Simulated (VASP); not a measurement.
Set up this calculation in VASP 6.6.1, as the native input.

| Property | Result |
| --- | --- |
| Task | single point |
| Functional | PBEsol |
| Potentials or basis | VASP PAW PBE potentials, release 64 (Zn) |
| Cutoff | 520 eV |
| k mesh | 20 × 20 × 20 |
| Occupations | gaussian, width 0.15 eV |
| Spin | no spin polarisation |
| Dipole correction | no |
| Further INCAR settings | ALGO = Fast; EDIFF = 1e-06; NBANDS = 12 |

The structure of Zn lies in POSCAR:

```
Zn
1.0
   -1.4994730113      1.5300745013      1.5147737563
    1.4994730113     -1.5300745013      1.5147737563
    1.4994730113      1.5300745013     -1.5147737563
Zn
1
Direct
    0.0000000000      0.0000000000      0.0000000000
```

This cell differs from its parent crystal: normal strain along x -0.0200, normal strain along z -0.0100.

These files were run (other wordings do the same):

INCAR

```
  PREC = Accurate
  ENCUT = 520
  EDIFF = 1E-6
  ISMEAR = 0
  SIGMA = 0.15
  LREAL = False
  LASPH = True
  NELM = 60
  ALGO = Fast
  ISIF = 2
  LWAVE = False
  LCHARG = False
  GGA = PS
  NBANDS = 12
```

KPOINTS

```
regular mesh
0
Gamma
  20 20 20
```

Potentials or basis: VASP PAW PBE potentials, release 64 (Zn).

Launch:

```bash
$ cat potpaw_PBE.64/Zn/POTCAR > POTCAR
$ mpirun -np 1 vasp_std > vasp.out
```

It gave:

The pressure is 3.0 GPa and the band gap on the k mesh is zero (bands 6 and 7 overlap by 4.92 eV).

Caveat: the cell differs from its parent crystal (normal strain along x -0.0200, normal strain along z -0.0100); the cell stands under pressure; the PAW data sets were made with another functional, which shifts forces and pressure a little.

It took 110 s on 1 thread of Intel(R) Xeon(R) Platinum 8259CL CPU @ 2.50GHz (Skylake/Cascade Lake), with other jobs on the host, peak memory 0.28 GiB.
